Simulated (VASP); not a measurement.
# GeAs5 (P-62m) in VASP: relaxation of cell and atoms with PBE

Aim: the relaxation of cell and atoms of GeAs5 with PBE.

Program: VASP 6.6.1. These are calculated values, not measurements. Logs are shortened: lines on timing, memory, paths and dates and some standing lists are left out, and cuts for length are marked.

## (1) The cell of the first run

It takes space group P-62m (No. 189, hexagonal). Conventional cell: a = 5.141 Å, b = 5.141 Å, c = 5.325 Å, α = 90.00°, β = 90.00°, γ = 120.00°. Within 3.9 Å of Ge (site symmetry -62m) lie 12 As at 2.97 to 3.04 Å. As (site symmetry m2m) has 10 As at 2.54 to 3.24 Å and 2 Ge at 3.04 Å within 3.4 Å. Within 3.9 Å of As (site symmetry -6) lie 3 Ge at 2.97 Å and 9 As at 2.97 to 3.24 Å.

The cell was generated, and may not be a known phase.

## (2) Relaxation of cell and atoms, PBE

Input file INCAR:

```
PREC = Accurate
ENCUT = 550
EDIFF = 1E-7
ISMEAR = 0
SIGMA = 0.1
LREAL = F
LASPH = T
NELM = 120
ALGO = Normal
ISIF = 3
LWAVE = F
LCHARG = F
GGA = PE
IBRION = 2
NSW = 90
EDIFFG = -0.04
GGA_COMPAT = F
NELMIN = 4
```

Input file KPOINTS:

```
regular mesh
0
Gamma
  6 6 4
```

Input file POSCAR:

```
GeAs5
1.0
    5.1406154835      0.0000000000      0.0000000000
   -2.5703077417      4.4519035998      0.0000000000
    0.0000000000      0.0000000000      5.3254028133
Ge As
1 5
Direct
    0.0000000000      0.0000000000      0.0000000000
    0.7146488199      0.0000000000      0.5000000000
    0.2853511801      0.2853511801      0.5000000000
    0.0000000000      0.7146488199      0.5000000000
    0.6666666667      0.3333333333      0.0000000000
    0.3333333333      0.6666666667      0.0000000000
```

Potentials or basis: VASP PAW PBE potentials, release 64 (Ge_d, As_d).

Run with:

```
$ cat potpaw_PBE.64/Ge_d/POTCAR potpaw_PBE.64/As_d/POTCAR > POTCAR
$ mpirun -np 1 vasp_std > vasp.out
```

OUTCAR:

```text
PREC = Accurate
   ENCUT = 550
   EDIFF = 1E-7
   ISMEAR = 0
   LREAL = F
   LASPH = T
   NELM = 120
   ISIF = 3
   GGA = PE
   IBRION = 2
   NSW = 90
   EDIFFG = -0.04
   NELMIN = 4

 ion  position               nearest neighbor table
   1  0.000  0.000  0.000-
   2  0.715  0.000  0.500-   4 2.54   3 2.54
   3  0.285  0.285  0.500-   4 2.54   2 2.54
   4  0.000  0.715  0.500-   2 2.54   3 2.54
   5  0.667  0.333  0.000-
   6  0.333  0.667  0.000-

  LATTYP: Found a hexagonal cell.
 ALAT       =     5.1406154835
 C/A-ratio  =     1.0359465380

  Lattice vectors:

 A1 = (   5.1406154835,   0.0000000000,   0.0000000000)
 A2 = (  -2.5703077417,   4.4519035998,   0.0000000000)
 A3 = (   0.0000000000,   0.0000000000,   5.3254028133)

Analysis of symmetry for initial positions (statically):
=====================================================================
 Subroutine PRICEL returns:
 Original cell was already a primitive cell.

 Routine SETGRP: Setting up the symmetry group for a
 hexagonal supercell.

 Subroutine GETGRP returns: Found 12 space group operations
 (whereof 12 operations were pure point group operations)
 out of a pool of 24 trial point group operations.

The static configuration has the point symmetry D_3h.

Analysis of symmetry for dynamics (positions and initial velocities):
=====================================================================
 Subroutine PRICEL returns:
 Original cell was already a primitive cell.

 Routine SETGRP: Setting up the symmetry group for a
 hexagonal supercell.

 Subroutine GETGRP returns: Found 12 space group operations
 (whereof 12 operations were pure point group operations)
 out of a pool of 24 trial point group operations.

The dynamic configuration has the point symmetry D_3h.

 Subroutine INISYM returns: Found 12 space group operations
 (whereof 12 operations are pure point group operations),
 and found     1 'primitive' translations

----------------------------------------------------------------------------------------

                                     Primitive cell

  volume of cell :     121.8746

[... 75 lines left out ...]
   number of dos      NEDOS =    301   number of ions     NIONS =      6
   total plane-waves  NPLWV =  67200
   dimension x,y,z NGX =    40 NGY =   40 NGZ =   42
   dimension x,y,z NGXF=    80 NGYF=   80 NGZF=   84
   ions per type =               1   5
   NGX,Y,Z   is equivalent  to a cutoff of  12.94, 12.94, 13.11 a.u.
   NGXF,Y,Z  is equivalent  to a cutoff of  25.87, 25.87, 26.22 a.u.
 SYSTEM =  unknown system
   PREC   = accura    normal or accurate (medium, high low for compatibility)
   ISTART =      0    job   : 0-new  1-cont  2-samecut
   ICHARG =      2    charge: 1-file 2-atom 10-const
   ISPIN  =      1    spin polarized calculation?
   LNONCOLLINEAR =      F non collinear calculations
   LSORBIT =      F    spin-orbit coupling
   LASPH  =      T    aspherical Exc in radial PAW
   ENCUT  =  550.0 eV  40.42 Ry    6.36 a.u.   9.83  9.83 10.18*2*pi/ulx,y,z
   NELM   =    120;   NELMIN=  4; NELMDL= -5     # of ELM steps
   EDIFF  = 0.1E-06   stopping-criterion for ELM
   LREAL  =      F    real-space projection
   EDIFFG = -.4E-01   stopping-criterion for IOM
   NSW    =     90    number of steps for IOM
   IBRION =      2    ionic relax: 0-MD 1-quasi-New 2-CG
   NFREE  =      1    steps in history (QN), initial steepest desc. (CG)
   ISIF   =      3    stress and relaxation
   ISYM   =      2    0-nonsym 1-usesym 2-fastsym
   POTIM  = 0.5000    time-step for ionic-motion
   TEBEG  =    0.0;   TEEND  =   0.0 temperature during run
   PSTRESS=    0.0 pullay stress
   NELECT =      89.0000    total number of electrons
   NUPDOWN=      -1.0000    fix difference up-down
   EMIN   =  10.00;   EMAX   =-10.00  energy-range for DOS
   EFERMI =   0.00;   METHOD = LEGACY
   ISMEAR =     0;   SIGMA  =   0.10  broadening in eV -4-tet -1-fermi 0-gaus
   EFERMI_NEDOS =   21; number of points for ismear=-14 and -15
   IALGO  =     38    algorithm
   IMIX   =      4    mixing-type and parameters
     AMIX     =   0.40;   BMIX     =  1.00
     AMIX_MAG =   1.60;   BMIX_MAG =  1.00
  volume/ion in A,a.u.               =      20.31       137.08
  Fermi-wavevector in a.u.,A,eV,Ry     =   1.474236  2.785902 29.570524  2.173372
  Thomas-Fermi vector in A             =   2.589032
   LORBIT       =      0    0 simple, 1 ext, 2 COOP (PROOUT), +10 PAW based schemes
   GGA     = PE    functional components
   LHFCALC =     F    Hartree Fock is set to
   AEXX    =    0.0000 exact exchange contribution
   IVDW    =     0    specifies the selected vdW correction
   LEPSILON=     F    determine dielectric tensor
   LRPA    =     F    only Hartree local field effects (RPA)
 conjugate gradient relaxation of ions
 non-spin polarized calculation
 Gauss-broadening in eV      SIGMA  =   0.10
  energy-cutoff  :      550.00
  volume of cell :      121.87
 maximum number of plane-waves:      3588
 NGX is ok and might be reduce to    40

--------------------------------------- Ionic step        1  -------------------------------------------

 number of electron      88.9999936 magnetization

 Free energy of the ion-electron system (eV)
  ---------------------------------------------------
  ext. energy  EPLUGINS =         0.00000000
  ---------------------------------------------------
  free energy    TOTEN  =       -25.39394377 eV

  energy without entropy =      -25.37818319  energy(sigma->0) =      -25.38606348

------------------------ aborting loop because EDIFF is reached ----------------------------------------

  FORCE on cell =-STRESS in cart. coord.  units (eV):
  Direction    XX          YY          ZZ          XY          YZ          ZX
  --------------------------------------------------------------------------------------
  -------------------------------------------------------------------------------------
  Total        0.6619901      0.6619901     -0.2023411      0.0000000      0.0000000     -0.0000000
  in kB        8.7025941      8.7025941     -2.6599981      0.0000000      0.0000000     -0.0000000
  external PRESSURE =       4.9150633 kB  Pullay stress =       0.0000000 kB
[... 187 lines left out ...]
--------------------------------------- Ionic step        6  -------------------------------------------

 number of electron      88.9999916 magnetization

 Free energy of the ion-electron system (eV)
  ---------------------------------------------------
  ext. energy  EPLUGINS =         0.00000000
  ---------------------------------------------------
  free energy    TOTEN  =       -25.39803640 eV

  energy without entropy =      -25.38164505  energy(sigma->0) =      -25.38984073

 E-fermi :   4.1752     XC(G=0): -11.0947

 val. band max:        4.1346824751   @ k =   0.1667   0.1667   0.2500
 cond. band min:       4.1782234833   @ k =   0.1667   0.1667   0.5000
 fundamental gap:      0.0435410082
 Fermi energy:         4.1752336049

 k-point     1 :       0.0000    0.0000    0.0000
  band No.  band energies     occupation
      1     -31.8548      2.00000
      2     -31.8548      2.00000
      3     -31.8428      2.00000
      4     -31.8428      2.00000
      5     -31.8425      2.00000
      6     -31.8412      2.00000
[... 1198 lines left out ...]
  FREE ENERGIE OF THE ION-ELECTRON SYSTEM (eV)
  ---------------------------------------------------
  free  energy   TOTEN  =       -25.3980364025 eV

  energy  without entropy=      -25.3816450504  energy(sigma->0) =      -25.38984073

 reached required accuracy - stopping structural energy minimisation
```

It took 7.9 min on 1 thread of Intel Xeon Platinum 8488C (Sapphire Rapids), shared host; peak memory 0.31 GiB.

What came out:

| Quantity | Value |
| --- | --- |
| Free energy | -25.3980 eV |
| Relaxed volume | 20.40 Å³/atom |
| Relaxed cell | a = 5.162 Å, b = 5.162 Å, c = 5.305 Å, α = 90.00°, β = 90.00°, γ = 120.00° |
| Space group after relaxing (to 0.1 Å) | P-62m (No. 189) |
| Energy gained by relaxing | 0.7 meV/atom |
| Ionic steps | 6 |
| Pressure after relaxing | -0.1 GPa |
| Largest force after relaxing | 0.032 eV/Å |
| Band gap on the k mesh | zero (an odd number of electrons rules out a gap without spin polarisation) |

Forces on the atoms (eV/Å):
```
Ge   0.000  0.000  0.000
As  -0.032  0.000  0.000
As   0.016  0.027  0.000
As   0.016 -0.027  0.000
As   0.000  0.000  0.000
As   0.000  0.000  0.000
```

The path:
```tsv
step	energy change (eV)	largest force (eV/Å)	pressure (GPa)	volume (Å³)
1	0.0000	0.1051	0.49	121.87
2	-0.0032	0.0062	-0.38	122.98
3	-0.0035	0.0153	-0.26	122.74
4	-0.0035	0.0189	-0.18	122.70
5	-0.0035	0.0171	-0.18	122.72
6	-0.0041	0.0315	-0.07	122.41
```

Final structure:
```
CELL_PARAMETERS angstrom
5.16154 0.00000 0.00000
-2.58077 4.47003 0.00000
0.00000 0.00000 5.30534
ATOMIC_POSITIONS crystal
Ge 0.00000 0.00000 0.00000
As 0.71367 0.00000 0.50000
As 0.28633 0.28633 0.50000
As 0.00000 0.71367 0.50000
As 0.66667 0.33333 0.00000
As 0.33333 0.66667 0.00000
```

Levels at points of the mesh, in eV from the Fermi level:
| k point | band 41 | band 42 | band 43 | band 44 | band 45 | band 46 | band 47 | band 48 | band 49 | band 50 |
| --- | --- | --- | --- | --- | --- | --- | --- | --- | --- | --- |
| (0.00, 0.00, 0.00) | -2.20 | -2.20 | -1.40 | -1.40 | -0.86 | -0.20 | -0.20 | -0.17 | 0.02 | 4.99 |
| (0.50, 0.00, 0.00) | -1.74 | -1.71 | -0.88 | -0.53 | 0.08 | 0.29 | 1.42 | 2.43 | 2.49 | 3.05 |
| (0.00, 0.00, 0.50) | -3.37 | -3.01 | -3.01 | -2.66 | -1.52 | -1.26 | 2.78 | 2.78 | 3.10 | 3.20 |
| (0.50, 0.00, 0.50) | -1.19 | -0.65 | -0.36 | -0.26 | 0.44 | 0.94 | 1.32 | 1.87 | 1.92 | 1.93 |

Caveat: an odd number of electrons without spin polarisation forces a metal; a magnetic or distorted state may lie lower.

The gap in the log of VASP goes by the Fermi energy; the results here count the filled bands.